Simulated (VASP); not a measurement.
# Si62As (a cell with a defect) in VASP: single point with PBEsol

Aim: the single point of Si62As (a cell with a defect) with PBEsol.

Program: VASP 6.6.1. These are calculated values, not measurements. Logs are shortened: lines on timing, memory, paths and dates and some standing lists are left out, and cuts for length are marked.

## Step 1: The cell of the first run

The cell holds a defect, 63 atoms: a = 10.866 Å, b = 10.866 Å, c = 10.866 Å, α = 90.00°, β = 90.00°, γ = 90.00°.

## Step 2: Single point, PBEsol

Contents of INCAR:

```
SYSTEM = Si62As
ALGO     = Normal         ! electronic algorithm
EDIFF    = 1E-6           ! SCF threshold, eV
ENCUT    = 400            ! plane-wave cutoff, eV
GGA      = PS             ! functional
GGA_COMPAT= .False.      
ISIF     = 2              ! what is computed and relaxed
ISMEAR   = -1             ! smearing method
LASPH    = .True.         ! aspherical terms in the spheres
LCHARG   = .False.        ! write CHGCAR
LREAL    = Auto         
LWAVE    = .False.        ! write WAVECAR
NBANDS   = 164            ! bands
NELECT   = 254.0        
NELM     = 120            ! most SCF steps
PREC     = Accurate       ! precision mode
SIGMA    = 0.05           ! smearing width, eV
```

Contents of KPOINTS:

```
k-points
0
Gamma
  1 1 1
  0 0 0
```

Contents of POSCAR:

```
Si62As
1.0
   10.8655790000      0.0000000000      0.0000000000
    0.0000000000     10.8655790000      0.0000000000
    0.0000000000      0.0000000000     10.8655790000
Si As
62 1
Direct
    0.0019500000      0.9966100000      0.0016000000
    0.9982300000      0.9982000000      0.5007600000
    0.9990800000      0.5012000000      0.9987200000
    0.9948700000      0.5007800000      0.5041700000
    0.5011100000      0.9981800000      0.9978700000
    0.4965900000      0.0073700000      0.4962500000
    0.5045000000      0.5007700000      0.9945400000
    0.1253600000      0.1250800000      0.1250100000
    0.1278200000      0.1224300000      0.6253400000
    0.1254700000      0.6241300000      0.1251200000
    0.1252100000      0.6261800000      0.6251100000
    0.6256800000      0.1224100000      0.1274700000
    0.6256800000      0.1261900000      0.6253400000
    0.6254600000      0.6261800000      0.1248600000
    0.2512400000      0.2498800000      0.9992400000
    0.2484200000      0.2528700000      0.4993100000
    0.2575000000      0.7469200000      0.9931500000
    0.2521100000      0.7493700000      0.4992600000
    0.7511100000      0.2490800000      0.0036600000
    0.7508900000      0.2525900000      0.5018700000
    0.7514200000      0.7473900000      0.9964500000
    0.7177000000      0.7489600000      0.5326600000
    0.3762200000      0.3782700000      0.1211800000
    0.3789100000      0.3769100000      0.6215200000
    0.3760500000      0.8734300000      0.1236800000
    0.3820400000      0.8742000000      0.6217900000
    0.8751700000      0.3770100000      0.1278800000
    0.8737500000      0.3751000000      0.6328300000
    0.8744700000      0.8714100000      0.1258700000
    0.8707200000      0.8738400000      0.6270000000
    0.2491500000      0.9983200000      0.2488000000
    0.2532700000      0.9957000000      0.7500400000
    0.2504800000      0.4999300000      0.2501400000
    0.2546900000      0.5021800000      0.7477000000
    0.7504000000      0.9957100000      0.2529200000
    0.7531300000      0.0044700000      0.7527800000
    0.7480400000      0.5021800000      0.2543400000
    0.7348000000      0.5081300000      0.7344900000
    0.3712700000      0.1299700000      0.3709300000
    0.3763400000      0.1249300000      0.8734700000
    0.3772100000      0.6207500000      0.3768600000
    0.3941600000      0.6281800000      0.8570900000
    0.8738200000      0.1249300000      0.3760000000
    0.8793200000      0.1265600000      0.8789700000
    0.8574400000      0.6281900000      0.3938100000
    0.8691200000      0.6165600000      0.8687700000
    0.9995800000      0.2498800000      0.2508900000
    0.0039900000      0.2491000000      0.7507600000
    0.9935100000      0.7469300000      0.2571500000
    0.9967900000      0.7473900000      0.7510700000
    0.4996500000      0.2528600000      0.2480700000
    0.5022200000      0.2525800000      0.7505400000
    0.4996100000      0.7493600000      0.2517600000
    0.5330400000      0.7489300000      0.7173100000
    0.1215200000      0.3782800000      0.3758900000
    0.1282300000      0.3770100000      0.8748200000
    0.1240400000      0.8734400000      0.3757000000
    0.1262200000      0.8714100000      0.8741100000
    0.6218600000      0.3769100000      0.3785600000
    0.6331800000      0.3750700000      0.8734300000
    0.6221500000      0.8742200000      0.3816700000
    0.6273500000      0.8738300000      0.8703500000
    0.5202900000      0.5178800000      0.5199400000
```

Potentials or basis: VASP PAW PBE potentials, release 64 (Si, As).

On the command line:

```bash
$ cat potpaw_PBE.64/Si/POTCAR potpaw_PBE.64/As/POTCAR > POTCAR
$ mpirun -np 1 vasp_gam > vasp.out
```

OUTCAR:

```text
SYSTEM = Si62As
   EDIFF = 1E-6
   ENCUT = 400
   GGA = PS
   ISIF = 2
   ISMEAR = -1
   LASPH = .True.
   LREAL = Auto
   NELECT = 254.0
   NELM = 120
   PREC = Accurate

 ion  position               nearest neighbor table
   1  0.002  0.997  0.002-  44 2.35   8 2.35  29 2.36  58 2.36
   2  0.998  0.998  0.501-  57 2.36  43 2.36  30 2.37   9 2.37
   3  0.999  0.501  0.999-  10 2.36  46 2.36  56 2.37  27 2.37
   4  0.995  0.501  0.504-  28 2.36  45 2.36  11 2.36  55 2.37
   5  0.501  0.998  0.998-  25 2.36  40 2.36  62 2.37  12 2.37
   6  0.497  0.007  0.496-  39 2.34  26 2.35  61 2.35  13 2.37
[... 29 lines left out ...]
  36  0.753  0.004  0.753-  62 2.35  30 2.35  44 2.35  13 2.36
  37  0.748  0.502  0.254-  59 2.36  14 2.36  45 2.36  27 2.38
  38  0.735  0.508  0.734-  60 2.36  28 2.36  46 2.38
  39  0.371  0.130  0.371-   6 2.34  51 2.35  16 2.35  31 2.36
  40  0.376  0.125  0.873-  15 2.36  32 2.36   5 2.36  52 2.36
  41  0.377  0.621  0.377-  33 2.35  53 2.36  18 2.36  63 2.47
  42  0.394  0.628  0.857-  34 2.36   7 2.36  17 2.46  54 2.51
  43  0.874  0.125  0.376-  35 2.36  47 2.36   2 2.36  20 2.36
  44  0.879  0.127  0.879-  36 2.35   1 2.35  48 2.36  19 2.36
[... 16 lines left out ...]
  61  0.622  0.874  0.382-   6 2.35  53 2.37  22 2.37  35 2.38
  62  0.627  0.874  0.870-  36 2.35  21 2.36   5 2.37  54 2.38
  63  0.520  0.518  0.520-  59 2.43  24 2.43  41 2.47

  LATTYP: Found a simple cubic cell.
 ALAT       =    10.8655790000

  Lattice vectors:

 A1 = (  10.8655790000,   0.0000000000,   0.0000000000)
 A2 = (   0.0000000000,  10.8655790000,   0.0000000000)
 A3 = (   0.0000000000,   0.0000000000,  10.8655790000)

Analysis of symmetry for initial positions (statically):
=====================================================================
 Subroutine PRICEL returns:
 Original cell was already a primitive cell.

 Routine SETGRP: Setting up the symmetry group for a
 simple cubic supercell.

 Subroutine GETGRP returns: Found  1 space group operations
 (whereof  1 operations were pure point group operations)
 out of a pool of 48 trial point group operations.

The static configuration has the point symmetry C_1 .

Analysis of symmetry for dynamics (positions and initial velocities):
=====================================================================
 Subroutine PRICEL returns:
 Original cell was already a primitive cell.

 Routine SETGRP: Setting up the symmetry group for a
 simple cubic supercell.

 Subroutine GETGRP returns: Found  1 space group operations
 (whereof  1 operations were pure point group operations)
 out of a pool of 48 trial point group operations.

The dynamic configuration has the point symmetry C_1 .

 Subroutine INISYM returns: Found  1 space group operations
 (whereof  1 operations are pure point group operations),
 and found     1 'primitive' translations

----------------------------------------------------------------------------------------

                                     Primitive cell

  volume of cell :    1282.7990

  direct lattice vectors                    reciprocal lattice vectors
    10.865579000  0.000000000  0.000000000     0.092033752  0.000000000  0.000000000
     0.000000000 10.865579000  0.000000000     0.000000000  0.092033752  0.000000000
     0.000000000  0.000000000 10.865579000     0.000000000  0.000000000  0.092033752

  length of vectors
    10.865579000 10.865579000 10.865579000     0.092033752  0.092033752  0.092033752

  position of ions in fractional coordinates (direct lattice)
     0.001950000  0.996610000  0.001600000
     0.998230000  0.998200000  0.500760000
     0.999080000  0.501200000  0.998720000
     0.994870000  0.500780000  0.504170000
     0.501110000  0.998180000  0.997870000
     0.496590000  0.007370000  0.496250000
[... 55 lines left out ...]
     0.627350000  0.873830000  0.870350000
     0.520290000  0.517880000  0.519940000

  ion indices of the primitive-cell ions
   primitive index   ion index
                 1           1
                 2           2
                 3           3
                 4           4
                 5           5
                 6           6
[... 55 lines left out ...]
                62          62
                63          63

----------------------------------------------------------------------------------------

 KPOINTS: k-points

Automatic generation of k-mesh.
 Grid dimensions read from file:
 generate k-points for:    1    1    1

 Generating k-lattice:

  Cartesian coordinates                     Fractional coordinates (reciprocal lattice)
     0.092033752  0.000000000  0.000000000     1.000000000  0.000000000  0.000000000
     0.000000000  0.092033752  0.000000000     0.000000000  1.000000000  0.000000000
     0.000000000  0.000000000  0.092033752     0.000000000  0.000000000  1.000000000

  Length of vectors
     0.092033752  0.092033752  0.092033752

  Shift w.r.t. Gamma in fractional coordinates (k-lattice)
     0.000000000  0.000000000  0.000000000

 Subroutine IBZKPT returns following result:
 ===========================================

 Found      1 irreducible k-points:

 Following reciprocal coordinates:
            Coordinates               Weight
  0.000000  0.000000  0.000000      1.000000
   k-points           NKPTS =      1   k-points in BZ     NKDIM =      1   number of bands    NBANDS=    164
   number of dos      NEDOS =    301   number of ions     NIONS =     63
   total plane-waves  NPLWV = 373248
   dimension x,y,z NGX =    72 NGY =   72 NGZ =   72
   dimension x,y,z NGXF=   144 NGYF=  144 NGZF=  144
   ions per type =              62   1
   NGX,Y,Z   is equivalent  to a cutoff of  11.02, 11.02, 11.02 a.u.
   NGXF,Y,Z  is equivalent  to a cutoff of  22.03, 22.03, 22.03 a.u.
 SYSTEM =  Si62As
   PREC   = accura    normal or accurate (medium, high low for compatibility)
   ISTART =      0    job   : 0-new  1-cont  2-samecut
   ICHARG =      2    charge: 1-file 2-atom 10-const
   ISPIN  =      1    spin polarized calculation?
   LNONCOLLINEAR =      F non collinear calculations
   LSORBIT =      F    spin-orbit coupling
   LASPH  =      T    aspherical Exc in radial PAW
   ENCUT  =  400.0 eV  29.40 Ry    5.42 a.u.  17.72 17.72 17.72*2*pi/ulx,y,z
   NELM   =    120;   NELMIN=  2; NELMDL= -5     # of ELM steps
   EDIFF  = 0.1E-05   stopping-criterion for ELM
   LREAL  =      T    real-space projection
   EDIFFG = 0.1E-04   stopping-criterion for IOM
   NSW    =      0    number of steps for IOM
   IBRION =     -1    ionic relax: 0-MD 1-quasi-New 2-CG
   NFREE  =      0    steps in history (QN), initial steepest desc. (CG)
   ISIF   =      2    stress and relaxation
   ISYM   =      2    0-nonsym 1-usesym 2-fastsym
   POTIM  = 0.5000    time-step for ionic-motion
   TEBEG  =    0.0;   TEEND  =   0.0 temperature during run
   PSTRESS=    0.0 pullay stress
   NELECT =     254.0000    total number of electrons
   NUPDOWN=      -1.0000    fix difference up-down
   EMIN   =  10.00;   EMAX   =-10.00  energy-range for DOS
   EFERMI =   0.00;   METHOD = LEGACY
   ISMEAR =    -1;   SIGMA  =   0.05  broadening in eV -4-tet -1-fermi 0-gaus
   EFERMI_NEDOS =   21; number of points for ismear=-14 and -15
   IALGO  =     38    algorithm
   IMIX   =      4    mixing-type and parameters
     AMIX     =   0.40;   BMIX     =  1.00
     AMIX_MAG =   1.60;   BMIX_MAG =  1.00
  volume/ion in A,a.u.               =      20.36       137.41
  Fermi-wavevector in a.u.,A,eV,Ry     =   0.954186  1.803151 12.387718  0.910472
  Thomas-Fermi vector in A             =   2.082910
   LORBIT       =      0    0 simple, 1 ext, 2 COOP (PROOUT), +10 PAW based schemes
   GGA     = PS    functional components
   LHFCALC =     F    Hartree Fock is set to
   AEXX    =    0.0000 exact exchange contribution
   IVDW    =     0    specifies the selected vdW correction
   LEPSILON=     F    determine dielectric tensor
   LRPA    =     F    only Hartree local field effects (RPA)
 non-spin polarized calculation
  energy-cutoff  :      400.00
  volume of cell :     1282.80
 maximum number of plane-waves:     11564
 NGX is ok and might be reduce to    70

 number of electron     253.9999995 magnetization

 Free energy of the ion-electron system (eV)
  ---------------------------------------------------
  ext. energy  EPLUGINS =         0.00000000
  ---------------------------------------------------
  free energy    TOTEN  =      -345.95669381 eV

  energy without entropy =     -345.81877247  energy(sigma->0) =     -345.88773314

 E-fermi :   6.0673     XC(G=0):  -9.5136

 val. band max:        6.0035489712   @ k =   0.0000   0.0000   0.0000
 cond. band min:       6.1631071024   @ k =   0.0000   0.0000   0.0000
 fundamental gap:      0.1595581312
 Fermi energy:         6.0673442136

 k-point     1 :       0.0000    0.0000    0.0000
  band No.  band energies     occupation
      1      -6.4368      2.00000
      2      -5.8854      2.00000
      3      -5.2029      2.00000
      4      -5.1935      2.00000
      5      -5.1734      2.00000
      6      -5.1500      2.00000
[... 131 lines left out ...]
    138       6.7308      0.00000
    139       6.7695      0.00000
 [bands above 139 left out]

------------------------ aborting loop because EDIFF is reached ----------------------------------------

  FORCE on cell =-STRESS in cart. coord.  units (eV):
  Direction    XX          YY          ZZ          XY          YZ          ZX
  --------------------------------------------------------------------------------------
  -------------------------------------------------------------------------------------
  Total        1.4696466     10.2989112      1.4778885      0.4378828      0.4239041      7.9483609
  in kB        1.8355443     12.8630298      1.8458382      0.5469024      0.5294435      9.9272633
  external PRESSURE =       5.5148041 kB  Pullay stress =       0.0000000 kB

 VOLUME and BASIS-vectors are now :
 -----------------------------------------------------------------------------
  energy-cutoff  :      400.00
  volume of cell :     1282.80
      direct lattice vectors                 reciprocal lattice vectors
    10.865579000  0.000000000  0.000000000     0.092033752  0.000000000  0.000000000
     0.000000000 10.865579000  0.000000000     0.000000000  0.092033752  0.000000000
     0.000000000  0.000000000 10.865579000     0.000000000  0.000000000  0.092033752

 POSITION                                       TOTAL-FORCE (eV/Angst)
 -----------------------------------------------------------------------------------
      0.02119     10.82874      0.01738         0.094776      0.089944      0.094121
     10.84635     10.84602      5.44105         0.137638      0.070412      0.051674
     10.85558      5.44583     10.85167         0.106228     -0.111899      0.107841
     10.80984      5.44126      5.47810         0.078973      0.094034      0.058674
      5.44485     10.84580     10.84244         0.051409      0.071255      0.136439
      5.39574      0.08008      5.39204         0.117933      0.008438      0.116087
[... 55 lines left out ...]
      6.81652      9.49467      9.45686         0.083421     -0.076089     -0.141375
      5.65325      5.62707      5.64945        -0.267991     -0.299067     -0.270067
 -----------------------------------------------------------------------------------
    total drift:                                0.003589     -0.004457     -0.001899

  FREE ENERGIE OF THE ION-ELECTRON SYSTEM (eV)
  ---------------------------------------------------
  free  energy   TOTEN  =      -345.9566938063 eV

  energy  without entropy=     -345.8187724677  energy(sigma->0) =     -345.88773314
```

It took 4.8 min on 1 thread of Intel Xeon (Emerald Rapids), shared host; peak memory 0.73 GiB.

Results:

```yaml
Free_energy: -345.9567 eV
Largest_force: 0.484 eV/Å
```

Forces in eV/Å, atoms in the order of the input:
```
Si   0.095  0.090  0.094
Si   0.138  0.070  0.052
Si   0.106 -0.112  0.108
Si   0.079  0.094  0.059
Si   0.051  0.071  0.136
Si   0.118  0.008  0.116
Si   0.060  0.094  0.077
Si  -0.026 -0.048 -0.025
Si  -0.060 -0.048 -0.092
Si  -0.085  0.138 -0.085
Si  -0.040 -0.001 -0.013
Si  -0.092 -0.047 -0.060
Si  -0.029  0.048 -0.030
Si  -0.015 -0.002 -0.039
Si  -0.008  0.040  0.117
Si  -0.005  0.049  0.054
Si   0.021 -0.019  0.101
Si   0.034 -0.044  0.137
Si   0.179  0.093  0.161
Si  -0.055 -0.055  0.089
Si  -0.051  0.021  0.113
Si   0.197  0.100  0.166
Si  -0.055 -0.097 -0.028
Si  -0.149 -0.147  0.107
Si  -0.096 -0.060 -0.043
Si  -0.115 -0.081 -0.146
Si  -0.067 -0.045  0.002
Si  -0.185  0.000 -0.283
Si  -0.005 -0.058 -0.049
Si  -0.141 -0.075  0.084
Si  -0.006  0.055 -0.006
Si   0.007  0.011  0.009
Si  -0.018 -0.155 -0.018
Si   0.064  0.026 -0.081
Si   0.008  0.010  0.006
Si   0.025  0.053  0.025
Si  -0.080  0.027  0.064
Si   0.279 -0.211  0.279
Si  -0.096 -0.011 -0.095
Si  -0.070  0.034 -0.016
Si  -0.003  0.327 -0.003
Si  -0.083  0.065 -0.005
Si  -0.016  0.035 -0.071
Si  -0.057  0.014 -0.056
Si  -0.005  0.065 -0.084
Si  -0.061  0.363 -0.060
Si   0.117  0.041 -0.006
Si   0.161  0.093  0.179
Si   0.101 -0.020  0.021
Si   0.115  0.020 -0.051
Si   0.055  0.049 -0.005
Si   0.088 -0.054 -0.053
Si   0.137 -0.042  0.033
Si   0.166  0.099  0.200
Si  -0.029 -0.098 -0.056
Si   0.003 -0.046 -0.067
Si  -0.044 -0.060 -0.096
Si  -0.050 -0.059 -0.004
Si   0.107 -0.148 -0.150
Si  -0.285  0.001 -0.185
Si  -0.148 -0.082 -0.114
Si   0.083 -0.076 -0.141
As  -0.268 -0.299 -0.270
```

Caveat: the k points lie up to 0.58 Å⁻¹ apart; the cell carries a net charge on a neutralising background, which shifts energy and pressure; the cell is charged against a uniform background, so pressure and absolute levels hang on convention; the PAW data sets were made with another functional, which shifts forces and pressure a little.
